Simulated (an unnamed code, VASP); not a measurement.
# VN: VASP beside the unnamed code

The input INCAR:

```
SYSTEM = VN
PREC = Accurate
ENCUT = 600
EDIFF = 1E-6
ISMEAR = -1
SIGMA = 0.08
LREAL = .FALSE.
LASPH = .TRUE.
NELM = 200
ALGO = Normal
ISIF = 2
LWAVE = .FALSE.
LCHARG = .FALSE.
ISPIN = 2
MAGMOM = 1.5 0
LORBIT = 11
LMAXMIX = 4
GGA = PS
NBANDS = 20
GGA_COMPAT = .FALSE.
```

Contents of KPOINTS:

```
Automatic mesh
0
G
  14 14 14
  0 0 0
```

POSCAR

```
VN
1.0
    0.0000000000      2.0640000000      2.1052800000
    2.0640000000      0.0000000000      2.1052800000
    2.0640000000      2.0640000000      0.0000000000
V N
1 1
Direct
    0.0000000000      0.0000000000      0.0000000000
    0.5000000000      0.5000000000      0.5000000000
```

Input for the unnamed code:

```yaml
crystal:
  lattice:
    - [0.0, 2.064, 2.10528]
    - [2.064, 0.0, 2.10528]
    - [2.064, 2.064, 0.0]
  atoms:
    - { symbol: V, position: [0.0, 0.0, 0.0], spin: 1.5 }
    - { symbol: "N", position: [0.5, 0.5, 0.5] }
magnetization:
  spin_polarized: true
kpoints:
  mp_grid: { grid: [14, 14, 14] }
  band_path:
    path:
      - [0.0, 0.0, 0.0]
      - [0.0, 0.5, 0.5]
      - [0.25, 0.75, 0.5]
      - [0.0, 0.5, 0.0]
      - [0.0, 0.0, 0.0]
      - [0.5, 0.5, 0.0]
      - [0.3701460977, 0.6298539023, 0.0]
      - [-0.3701460977, 0.3701460977, 0.0]
      - [0.0, 0.0, 0.0]
    npoints: 5
scf:
  occupations: { method: fermi_dirac, width: 0.08 }
hamiltonian:
  xc: pbesol
  pseudopotentials: { kind: all_electron, lapw: { basis_error: 0.001 } }
output:
  forces: true
  stress: true
  eigenvalues: true
```

Change from the starting cell: zz strain of +2 %.

Alike in both runs: task single point; functional PBEsol; k mesh 14 × 14 × 14; occupations fermi-dirac, width 0.08 eV; collinear spin.

|  | VASP | unnamed code |
| --- | --- | --- |
| version | VASP 6.6.1 | unnamed code |
| potentials or method | VASP PAW PBE potentials, release 64 (V_sv, N), cutoff 600 eV | all-electron LAPW, scalar-relativistic |

The unnamed code gave:

| Property | Result |
| --- | --- |
| pressure (GPa) | -17.7 |
| traceless stress, the component that is largest in VASP (GPa) | -4.53 |
| net moment per atom (μB) | 0.00 |

Question: Which values does VASP return?

Answer: Pressure (GPa): -17.3; traceless stress, the component that is largest in VASP (GPa): -4.56; net moment per atom (μB): 0.00.

VASP's potentials were made for PBE, not for PBEsol. The unnamed code ran all-electron here, and VASP with PAW potentials. The unnamed code's warnings: seeded moment not kept.

Cost of the runs:

- unnamed code: 60 s of wall time on 1 thread of an Intel Xeon Platinum 8488C (Sapphire Rapids), started by `dft run input.yaml --threads 1 --pin off --max-ram 3072MiB --backend cpu --events-out ev --progress --plain --runs-dir out`.

Each run was timed once on a host shared with other jobs, which can slow it. A time includes anything else that the run computed. The unnamed code was a development build. These times show the scale of the cost.
